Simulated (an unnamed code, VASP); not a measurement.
**Two plane-wave programs on ZrC**

File INCAR:

```
SYSTEM = ZrC
ALGO = Normal ; EDIFF = 1E-7
EDIFFG = -0.04 ; ENCUT = 1300
GGA = PE ; GGA_COMPAT = .FALSE.
IBRION = 2 ; ISIF = 3
ISMEAR = 0 ; LASPH = .TRUE.
LCHARG = .FALSE. ; LREAL = .FALSE.
LWAVE = .FALSE. ; NELM = 120
NELMIN = 4 ; NSW = 90
PREC = Accurate ; SIGMA = 0.1
```

File KPOINTS:

```
k-points
0
G
  6 6 6
  0 0 0
```

File POSCAR:

```
ZrC
1.0
    3.5828223100      0.0000000000      0.0000000000
    0.0000000000      3.5828223100      0.0000000000
    0.0000000000      0.0000000000      2.6597072200
Zr C
1 1
Direct
    0.5000000000      0.5000000000      0.0000000000
    0.0000000000      0.0000000000      0.0000000000
```

Input for the unnamed code:

```yaml
crystal:
  lattice:
    - [3.58282231, 0.0, 0.0]
    - [0.0, 3.58282231, 0.0]
    - [0.0, 0.0, 2.65970722]
  atoms:
    - { symbol: Zr, position: [0.5, 0.5, 0.0] }
    - { symbol: C, position: [0.0, 0.0, 0.0] }
basis:
  ecutwfc: 420
kpoints:
  mp_grid: { grid: [6, 6, 6] }
hamiltonian:
  xc: pbe
scf:
  occupations: { method: gaussian, width: 0.1 }
  lower_state_search: "off"
output:
  forces: true
  stress: true
  eigenvalues: true
relax:
  adjacent_minimum: "off"
  f_tol: 0.04
  max_steps: 70
  cell: { stress_tol: 0.4 }
```

Alike in both runs: task relaxation of cell and atoms; functional PBE; k mesh 6 × 6 × 6; occupations gaussian, width 0.1 eV; no spin polarisation.

```csv
,VASP,unnamed code
version,VASP 6.6.1,unnamed code
potentials or method,"VASP PAW PBE potentials, release 64 (Zr_sv, C_h)","scalar-relativistic, plane waves, PAW"
plane-wave cutoff (eV),1300,420
valence electrons in the cell,16,16
```

The unnamed code gave:

```
gap on the k mesh at the Fermi level, each at its own relaxed structure (eV)  : none
relaxed volume (Å³/atom)                                                      : 20.40
relaxed length of the cell vector where the two differ most in proportion (Å) : 4.030
```

Q: What did VASP give for the same quantities?

A: gap on the k mesh at the Fermi level, each at its own relaxed structure (eV): none; relaxed volume (Å³/atom): 19.97; relaxed length of the cell vector where the two differ most in proportion (Å): 3.935.

A gap of «none» marks a metal or a gap that the smearing closes.

The k mesh is coarse, so the values compare programs but aren't converged. Noted on VASP's run: the volume moved by over 15 %.

How long it took:

|  | unnamed code | VASP |
| --- | --- | --- |
| wall time | 14 s | not given |
| run on | 1 thread | 1 core |
| processor | Intel Xeon 6975P-C (Granite Rapids) | Intel Xeon Platinum 8488C (Sapphire Rapids) |
| launch command | `dft run input.yaml --threads 1 --pin off --max-ram 2560MiB --backend cpu --events-out ev --progress --plain --runs-dir out` | `mpirun -np 1 vasp_std > vasp.out` |

Each time is that of a single run on a shared host, so it is rough. The unnamed code's time covers its whole relaxation, of 20 steps. The unnamed code was a development build.
